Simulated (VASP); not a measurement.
Here is a VASP 6.6.1 calculation.

The input INCAR:

```
SYSTEM = SiGe
PREC     = Accurate       ! precision mode
ENCUT    = 500            ! plane-wave cutoff, eV
EDIFF    = 1E-6           ! SCF threshold, eV
ISMEAR   = -1             ! smearing method
SIGMA    = 0.02           ! smearing width, eV
LREAL    = .FALSE.        ! projectors in reciprocal space
LASPH    = .TRUE.         ! aspherical terms in the spheres
NELM     = 120            ! most SCF steps
ALGO     = Normal         ! electronic algorithm
ISIF     = 2              ! what is computed and relaxed
LWAVE    = .FALSE.        ! write WAVECAR
LCHARG   = .FALSE.        ! write CHGCAR
GGA      = PE             ! functional
NBANDS   = 26             ! bands
GGA_COMPAT= .FALSE.
```

Contents of KPOINTS:

```
regular mesh
0
G
  6 6 4
  0 0 0
```

Contents of POSCAR:

```
SiGe
1.0
    4.1812584869      0.0000000000      0.0000000000
   -2.0906292435      3.6210760695      0.0000000000
    0.0000000000      0.0000000000      5.5207042643
Ge Si
2 2
Direct
    0.3333333333      0.6666666667      0.2500000000
    0.6666666667      0.3333333333      0.7500000000
    0.6666666667      0.3333333333      0.2500000000
    0.3333333333      0.6666666667      0.7500000000
```

Potentials or basis: VASP PAW PBE potentials, release 64 (Ge_d, Si).

Launch:

```bash
$ cat potpaw_PBE.64/Ge_d/POTCAR potpaw_PBE.64/Si/POTCAR > POTCAR
$ mpirun -np 1 vasp_std > vasp.out
```

Q: Estimate the band gap on the k mesh.

A: Zero (bands 18 and 19 overlap by 2.26 eV).

Q: What does it give for the pressure?

A: 1.8 GPa.

Stress tensor (GPa, compression positive):
```
2.29 0.00 0.00
0.00 2.29 0.00
0.00 0.00 0.94
```

Time and hardware: the PBE single point behind this (4 atoms in its input) needed 17 s (wall time) on one MPI rank of Intel Xeon 6975P-C (Granite Rapids). The host was shared with other jobs, which can slow a run.
